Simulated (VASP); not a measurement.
Write the native input for VASP 6.6.1 that does the following.

- Task: single point
- Functional: PBEsol
- Potentials or basis: VASP PAW PBE potentials, release 64 (B, N)
- Cutoff: 520 eV
- k mesh: 2 × 2 × 1
- Occupations: gaussian, width 0.05 eV
- Spin: collinear spin
- Starting moments: [0.0, 0.06, 0.0, 0.0, 0.0, 0.0, 0.0, 0.0, 0.0, 0.18, 0.0, 0.0, 0.0, 0.0, 0.0, 0.0, 0.0, 0.0, 0.0] μB
- Dipole correction: no
- Further INCAR settings: ALGO = Normal; EDIFF = 1e-06; NBANDS = 56; NELMDL = -8

The structure of B10N9 lies in POSCAR:

```
B10N9
1.0
    7.5300000000      0.0000000000      0.0000000000
   -3.7650000000      6.5211710000      0.0000000000
    0.0000000000      0.0000000000     11.0000000000
B N
10 9
Direct
   -0.0076026372     -0.0067550751      0.0887456364
   -0.0122803295      0.3239054765      0.1185879091
   -0.0072855288      0.6592831257      0.0880647273
    0.3285540428     -0.0060536674      0.0891390000
    0.3330370724      0.3244983148      0.0933173636
    0.3323325763      0.6672712616      0.0861652727
    0.6621760812     -0.0051745308      0.0870771818
    0.6624745151      0.3278188841      0.0907661818
    0.6618677728      0.6609312959      0.0844486364
    1.1734309358      0.4004225621      0.2393569091
    0.2165828712      0.1044042550      0.0922769091
    0.2214124045      0.4407613295      0.0980805455
    0.2168136724      0.7715439451      0.0867796364
    0.5496162536      0.1049095324      0.0900840909
    0.5516473924      0.4388828325      0.0876057273
    0.5509052690      0.7723691036      0.0820350909
    0.8814295691      0.1024785272      0.0925927273
    0.8818711580      0.4395845470      0.0954100000
    0.8832106553      0.7717140066      0.0831027273
```

The input as run:

INCAR

```
  ALGO = Normal
  EDIFF = 1E-6
  ENCUT = 520
  GGA = PS
  GGA_COMPAT = F
  ISIF = 2
  ISMEAR = 0
  ISPIN = 2
  LASPH = T
  LCHARG = F
  LORBIT = 11
  LREAL = F
  LWAVE = F
  MAGMOM = 0 0.06 0 0 0 0 0 0 0 0.18 0 0 0 0 0 0 0 0 0
  NBANDS = 56
  NELM = 200
  NELMDL = -8
  PREC = Accurate
  SIGMA = 0.05
```

KPOINTS

```
k-points
0
Gamma
  2 2 1
```

Potentials or basis: VASP PAW PBE potentials, release 64 (B, N).

Launch:

```sh
$ cat potpaw_PBE.64/B/POTCAR potpaw_PBE.64/N/POTCAR > POTCAR
$ mpirun -np 1 vasp_std > vasp.out
```

Results of the run:

```yaml
Largest_force: 0.291 eV/Å
Band_gap_on_the_k_mesh: 0.89 eV
Net_moment: 1.00 μB per cell
Site_moments: B +0.00, +0.12, +0.01, +0.29 (each value once); N +0.01, +0.03, -0.00, +0.02, +0.00 (each value once) μB
Valence_electrons_inside_the_program's_atomic_spheres: B 2.15, 2.12, 2.16, 2.17, 1.62 (each value once); N 4.00, 3.99, 4.01 (each value once)
```

Caveat: the k points lie up to 0.48 Å⁻¹ apart; there is no dipole correction, which matters where the two faces differ; the PAW data sets were made with another functional, which shifts forces and pressure a little.

Wall time 15 min on 1 thread of Oxide Virtual Turin-like Processor, with other jobs on the host, peak memory 0.8 GiB.
